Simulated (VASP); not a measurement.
# CuO (rocksalt type) (Fm-3m) in VASP: notebook

The runs below take CuO (rocksalt type) through single point, with PBE.

All numbers are computed with VASP 6.6.1; they aren't measurements. Logs are shortened: lines on timing, memory, paths and dates and some standing lists are left out, and cuts for length are marked.

## Step 1: The cell of the first run

Symmetry: Fm-3m, No. 225, cubic system. Conventional cell: a = 4.209 Å, b = 4.209 Å, c = 4.209 Å, α = 90.00°, β = 90.00°, γ = 90.00°. Within 2.8 Å of Cu (site symmetry m-3m) lie 6 O at 2.10 Å. Within 2.8 Å of O (site symmetry m-3m) lie 6 Cu at 2.10 Å.

## Step 2: Single point, PBE

Input file INCAR:

```
SYSTEM = CuO
PREC     = Accurate       ! precision mode
ENCUT    = 520            ! plane-wave cutoff, eV
EDIFF    = 1E-6           ! SCF threshold, eV
ISMEAR   = 1              ! smearing method
SIGMA    = 0.05           ! smearing width, eV
LREAL    = .False.        ! projectors in reciprocal space
LASPH    = .True.         ! aspherical terms in the spheres
NELM     = 60             ! most SCF steps
ALGO     = Normal         ! electronic algorithm
ISIF     = 2              ! what is computed and relaxed
LWAVE    = .False.        ! write WAVECAR
LCHARG   = .True.         ! write CHGCAR
GGA      = PE             ! functional
LELF     = .True.         ! ELF
LVHAR    = .True.       
NBANDS   = 16             ! bands
```

Input file KPOINTS:

```
regular mesh
0
Gamma
  16 16 16
  0 0 0
```

Input file POSCAR:

```
CuO
1.0
    0.0000000000      2.1046977354      2.1046977354
    2.1046977354      0.0000000000      2.1046977354
    2.1046977354      2.1046977354      0.0000000000
Cu O
1 1
Direct
    0.0000000000      0.0000000000      0.0000000000
    0.5000000000      0.5000000000      0.5000000000
```

Potentials or basis: VASP PAW PBE potentials, release 64 (Cu, O).

On the command line:

```sh
$ cat potpaw_PBE.64/Cu/POTCAR potpaw_PBE.64/O/POTCAR > POTCAR
$ mpirun -np 1 vasp_std > vasp.out
```

OUTCAR:

```text
SYSTEM = CuO
   PREC = Accurate
   ENCUT = 520
   EDIFF = 1E-6
   ISMEAR = 1
   LREAL = .False.
   LASPH = .True.
   NELM = 60
   ISIF = 2
   GGA = PE

 ion  position               nearest neighbor table
   1  0.000  0.000  0.000-   2 2.10   2 2.10   2 2.10   2 2.10   2 2.10   2 2.10
   2  0.500  0.500  0.500-   1 2.10   1 2.10   1 2.10   1 2.10   1 2.10   1 2.10

  LATTYP: Found a face centered cubic cell.
 ALAT       =     4.2093954708

  Lattice vectors:

 A1 = (   0.0000000000,   2.1046977354,   2.1046977354)
 A2 = (   2.1046977354,   0.0000000000,   2.1046977354)
 A3 = (   2.1046977354,   2.1046977354,   0.0000000000)

Analysis of symmetry for initial positions (statically):
=====================================================================
 Subroutine PRICEL returns:
 Original cell was already a primitive cell.

 Routine SETGRP: Setting up the symmetry group for a
 face centered cubic supercell.

 Subroutine GETGRP returns: Found 48 space group operations
 (whereof 48 operations were pure point group operations)
 out of a pool of 48 trial point group operations.

The static configuration has the point symmetry O_h .

Analysis of symmetry for dynamics (positions and initial velocities):
=====================================================================
 Subroutine PRICEL returns:
 Original cell was already a primitive cell.

 Routine SETGRP: Setting up the symmetry group for a
 face centered cubic supercell.

 Subroutine GETGRP returns: Found 48 space group operations
 (whereof 48 operations were pure point group operations)
 out of a pool of 48 trial point group operations.

The dynamic configuration has the point symmetry O_h .

 Subroutine INISYM returns: Found 48 space group operations
 (whereof 48 operations are pure point group operations),
 and found     1 'primitive' translations

----------------------------------------------------------------------------------------

                                     Primitive cell

  volume of cell :      18.6466

  direct lattice vectors                    reciprocal lattice vectors
     0.000000000  2.104697735  2.104697735    -0.237563804  0.237563804  0.237563804
     2.104697735  0.000000000  2.104697735     0.237563804 -0.237563804  0.237563804
     2.104697735  2.104697735  0.000000000     0.237563804  0.237563804 -0.237563804

  length of vectors
     2.976492082  2.976492082  2.976492082     0.411472578  0.411472578  0.411472578

  position of ions in fractional coordinates (direct lattice)
[... 75 lines left out ...]
   LSORBIT =      F    spin-orbit coupling
   LASPH  =      T    aspherical Exc in radial PAW
   ENCUT  =  520.0 eV  38.22 Ry    6.18 a.u.   5.53  5.53  5.53*2*pi/ulx,y,z
   NELM   =     60;   NELMIN=  2; NELMDL= -5     # of ELM steps
   EDIFF  = 0.1E-05   stopping-criterion for ELM
   LREAL  =      F    real-space projection
   EDIFFG = 0.1E-04   stopping-criterion for IOM
   NSW    =      0    number of steps for IOM
   IBRION =     -1    ionic relax: 0-MD 1-quasi-New 2-CG
   NFREE  =      0    steps in history (QN), initial steepest desc. (CG)
   ISIF   =      2    stress and relaxation
   ISYM   =      2    0-nonsym 1-usesym 2-fastsym
   POTIM  = 0.5000    time-step for ionic-motion
   TEBEG  =    0.0;   TEEND  =   0.0 temperature during run
   PSTRESS=    0.0 pullay stress
   NELECT =      17.0000    total number of electrons
   NUPDOWN=      -1.0000    fix difference up-down
   EMIN   =  10.00;   EMAX   =-10.00  energy-range for DOS
   EFERMI =   0.00;   METHOD = LEGACY
   ISMEAR =     1;   SIGMA  =   0.05  broadening in eV -4-tet -1-fermi 0-gaus
   EFERMI_NEDOS =   21; number of points for ismear=-14 and -15
   IALGO  =     38    algorithm
   IMIX   =      4    mixing-type and parameters
     AMIX     =   0.40;   BMIX     =  1.00
     AMIX_MAG =   1.60;   BMIX_MAG =  1.00
  volume/ion in A,a.u.               =       9.32        62.92
  Fermi-wavevector in a.u.,A,eV,Ry     =   1.587418  2.999786 34.285282  2.519897
  Thomas-Fermi vector in A             =   2.686579
   LORBIT       =      0    0 simple, 1 ext, 2 COOP (PROOUT), +10 PAW based schemes
   GGA     = PE    functional components
   LHFCALC =     F    Hartree Fock is set to
   AEXX    =    0.0000 exact exchange contribution
   IVDW    =     0    specifies the selected vdW correction
   LEPSILON=     F    determine dielectric tensor
   LRPA    =     F    only Hartree local field effects (RPA)
 non-spin polarized calculation
 Methfessel and Paxton  Order N= 1 SIGMA  =   0.05
  energy-cutoff  :      520.00
  volume of cell :       18.65
 maximum number of plane-waves:       531
 NGX is ok and might be reduce to    24
   NGX = 11   NGY = 11   NGZ = 11

 number of electron      16.9999996 magnetization

 Free energy of the ion-electron system (eV)
  ---------------------------------------------------
  ext. energy  EPLUGINS =         0.00000000
  ---------------------------------------------------
  free energy    TOTEN  =        -9.52783771 eV

  energy without entropy =       -9.52759958  energy(sigma->0) =       -9.52775833

 E-fermi :   6.4484     XC(G=0): -12.5223

 val. band max:        6.4402727895   @ k =  -0.4375   0.2500   0.0625
 cond. band min:       6.4598581469   @ k =   0.3750   0.2500   0.1250
 fundamental gap:      0.0195853574
 Fermi energy:         6.4483502738

 k-point     1 :       0.0000    0.0000    0.0000
  band No.  band energies     occupation
      1     -13.2723      2.00000
      2       3.9367      2.00000
      3       3.9367      2.00000
      4       3.9367      2.00000
      5       4.0139      2.00000
      6       4.0139      2.00000
[... 433 lines left out ...]
      3       3.1229      2.00000
      4       3.3987      2.00000
      5       3.9742      2.00000
      6       4.1129      2.00000
[... 8 lines left out ...]
     15      26.6390      0.00000
     16      28.3569      0.00000

 [... further k-points ...]
[... 5 lines left out ...]
  --------------------------------------------------------------------------------------
  -------------------------------------------------------------------------------------
  Total        0.5711807      0.5711807      0.5711807     -0.0000000      0.0000000     -0.0000000
  in kB       49.0777800     49.0777800     49.0777800     -0.0000000      0.0000000     -0.0000000
  external PRESSURE =      49.0777800 kB  Pullay stress =       0.0000000 kB

 VOLUME and BASIS-vectors are now :
 -----------------------------------------------------------------------------
  energy-cutoff  :      520.00
  volume of cell :       18.65
      direct lattice vectors                 reciprocal lattice vectors
     0.000000000  2.104697735  2.104697735    -0.237563804  0.237563804  0.237563804
     2.104697735  0.000000000  2.104697735     0.237563804 -0.237563804  0.237563804
     2.104697735  2.104697735  0.000000000     0.237563804  0.237563804 -0.237563804

 POSITION                                       TOTAL-FORCE (eV/Angst)
 -----------------------------------------------------------------------------------
      0.00000      0.00000      0.00000         0.000000      0.000000     -0.000000
      2.10470      2.10470      2.10470        -0.000000     -0.000000      0.000000
 -----------------------------------------------------------------------------------
    total drift:                                0.000000     -0.000000     -0.000000

  FREE ENERGIE OF THE ION-ELECTRON SYSTEM (eV)
  ---------------------------------------------------
  free  energy   TOTEN  =        -9.5278377066 eV

  energy  without entropy=       -9.5275995818  energy(sigma->0) =       -9.52775833
```

OSZICAR:

```text
N       E                     dE             d eps       ncg     rms          rms(c)
DAV:   1     0.817419066372E+02    0.81742E+02   -0.83994E+03  5240   0.166E+03
DAV:   2    -0.796191569535E+01   -0.89704E+02   -0.80740E+02  4968   0.280E+02
DAV:   3    -0.121811330371E+02   -0.42192E+01   -0.40300E+01  5768   0.607E+01
DAV:   4    -0.122203440475E+02   -0.39211E-01   -0.39200E-01  5424   0.567E+00
DAV:   5    -0.122208878824E+02   -0.54383E-03   -0.54383E-03  6168   0.692E-01    0.108E+01
DAV:   6    -0.108490082661E+02    0.13719E+01   -0.11747E+01  5608   0.999E+01    0.846E+00
DAV:   7    -0.955996487376E+01    0.12890E+01   -0.35009E+00  6000   0.777E+01    0.162E+00
DAV:   8    -0.954673019582E+01    0.13235E-01   -0.22262E-01  6768   0.556E+00    0.969E-01
DAV:   9    -0.952857409649E+01    0.18156E-01   -0.16834E-02  7536   0.455E+00    0.264E-01
DAV:  10    -0.952776401184E+01    0.81008E-03   -0.36945E-03  7136   0.166E+00    0.746E-02
DAV:  11    -0.952786213535E+01   -0.98124E-04   -0.74357E-04  6960   0.411E-01    0.425E-02
DAV:  12    -0.952783998381E+01    0.22152E-04   -0.95156E-05  6792   0.121E-01    0.113E-02
DAV:  13    -0.952783779539E+01    0.21884E-05   -0.62747E-06  6208   0.293E-02    0.109E-03
DAV:  14    -0.952783770660E+01    0.88790E-07   -0.41492E-07  2808   0.700E-03
   1 F= -.95278377E+01 E0= -.95277583E+01  d E =-.238125E-03
```

stdout:

```text
POSCAR found type information on POSCAR CuO
 POSCAR found :  2 types and       2 ions
 scaLAPACK will be used
 LDA part: xc-table for (Slater+PW92), standard interpolation
 POSCAR, INCAR and KPOINTS ok, starting setup
 FFT: planning ... GRIDC
 FFT: planning ... GRID_SOFT
 FFT: planning ... GRID
 WAVECAR not read
 entering main loop
```

Wall time 69 s (1 thread of Intel Xeon 8259CL, shared host); peak memory 0.17 GiB.

What came out:

| Quantity | Value |
| --- | --- |
| Free energy | -9.5278 eV |
| Pressure | 4.9 GPa |

Caveat: an odd number of electrons without spin polarisation forces a metal; a magnetic or distorted state may lie lower; semilocal functionals often make such compounds metallic where correlation or magnetic order opens a gap, which also shifts bond lengths. With open d or f shells a metallic result of PBE can be an artefact of self-interaction; +U or a hybrid may open a gap.

## Step 3: Single point, PBE

This run uses another cell than the first one, of 9.56 Å³/atom, 1.026 times its volume.

Input file INCAR:

```
SYSTEM = CuO
PREC = Accurate
ENCUT = 520
EDIFF = 1E-6
ISMEAR = -1
SIGMA = 0.08
LREAL = .FALSE.
LASPH = .TRUE.
NELM = 100
ALGO = Normal
ISIF = 2
LWAVE = .FALSE.
LCHARG = .TRUE.
GGA = PE
LELF = .TRUE.
LVHAR = .TRUE.
NBANDS = 16
```

Input file KPOINTS:

```
Automatic mesh
0
G
  16 16 16
  0 0 0
```

Input file POSCAR:

```
CuO
1.0
    0.0000000000      2.1225350073      2.1225350073
    2.1225350073      0.0000000000      2.1225350073
    2.1225350073      2.1225350073      0.0000000000
Cu O
1 1
Direct
    0.0000000000      0.0000000000      0.0000000000
    0.5000000000      0.5000000000      0.5000000000
```

Potentials or basis: VASP PAW PBE potentials, release 64 (Cu, O).

On the command line:

```sh
$ cat potpaw_PBE.64/Cu/POTCAR potpaw_PBE.64/O/POTCAR > POTCAR
$ mpirun -np 1 vasp_std > vasp.out
```

It took 66 s on 1 thread of Intel Xeon 8259CL, shared host; peak memory 0.17 GiB.

Results (log left out):

* Free energy: -9.5502 eV
* Pressure: 0.2 GPa

Levels at points of the mesh, in eV from the Fermi level:
```tsv
k point	band 6	band 7	band 8	band 9	band 10	band 11	band 12	band 13
(0.00, 0.00, 0.00)	-2.33	-2.33	-2.18	-2.18	1.40	18.16	18.63	18.63
(0.50, 0.00, 0.00)	-1.83	-1.40	0.73	0.73	5.73	9.55	13.73	13.73
(0.50, 0.50, 0.00)	-1.89	-1.64	-1.64	-1.47	5.61	10.56	12.06	16.11
```

Caveat: an odd number of electrons without spin polarisation forces a metal; a magnetic or distorted state may lie lower; semilocal functionals often make such compounds metallic where correlation or magnetic order opens a gap, which also shifts bond lengths. With open d or f shells a metallic result of PBE can be an artefact of self-interaction; +U or a hybrid may open a gap.

## Step 4: Single point, PBE (volume scaled by 1.025)

Input file INCAR:

```
ALGO     = Normal         # electronic algorithm
EDIFF    = 1E-6           # SCF threshold, eV
ENCUT    = 520            # plane-wave cutoff, eV
GGA      = PE             # functional
ISIF     = 2              # what is computed and relaxed
ISMEAR   = -1             # smearing method
LASPH    = T              # aspherical terms in the spheres
LCHARG   = F              # write CHGCAR
LREAL    = F              # projectors in reciprocal space
LWAVE    = F              # write WAVECAR
NBANDS   = 16             # bands
NELM     = 100            # most SCF steps
PREC     = Accurate       # precision mode
SIGMA    = 0.08           # smearing width, eV
```

Input file KPOINTS:

```
k-points
0
Gamma
  16 16 16
```

Input file POSCAR:

```
CuO
1.0
    0.0000000000      2.1400774145      2.1400774145
    2.1400774145      0.0000000000      2.1400774145
    2.1400774145      2.1400774145      0.0000000000
Cu O
1 1
Direct
    0.0000000000      0.0000000000      0.0000000000
    0.5000000000      0.5000000000      0.5000000000
```

On the command line:

```sh
$ cat potpaw_PBE.64/Cu/POTCAR potpaw_PBE.64/O/POTCAR > POTCAR
$ mpirun -np 1 vasp_std > vasp.out
```

Wall time 64 s (1 thread of Intel Xeon 8259CL, shared host); peak memory 0.17 GiB.

It converged, with:

```
Free energy : -9.5454 eV
Pressure    : -3.9 GPa
```

Levels at points of the mesh, in eV from the Fermi level:
```csv
k point,band 7,band 8,band 9,band 10,band 11,band 12
"(0.00, 0.00, 0.00)",-2.23,-2.12,-2.12,1.29,18.09,18.48
"(0.50, 0.00, 0.00)",-1.36,0.70,0.70,5.70,9.33,13.60
"(0.50, 0.50, 0.00)",-1.60,-1.60,-1.45,5.50,10.42,12.00
```

Caveat: the cell differs from its parent crystal (volume scaled by 1.025); an odd number of electrons without spin polarisation forces a metal; a magnetic or distorted state may lie lower; semilocal functionals often make such compounds metallic where correlation or magnetic order opens a gap, which also shifts bond lengths.

[end of part 1 of 2]
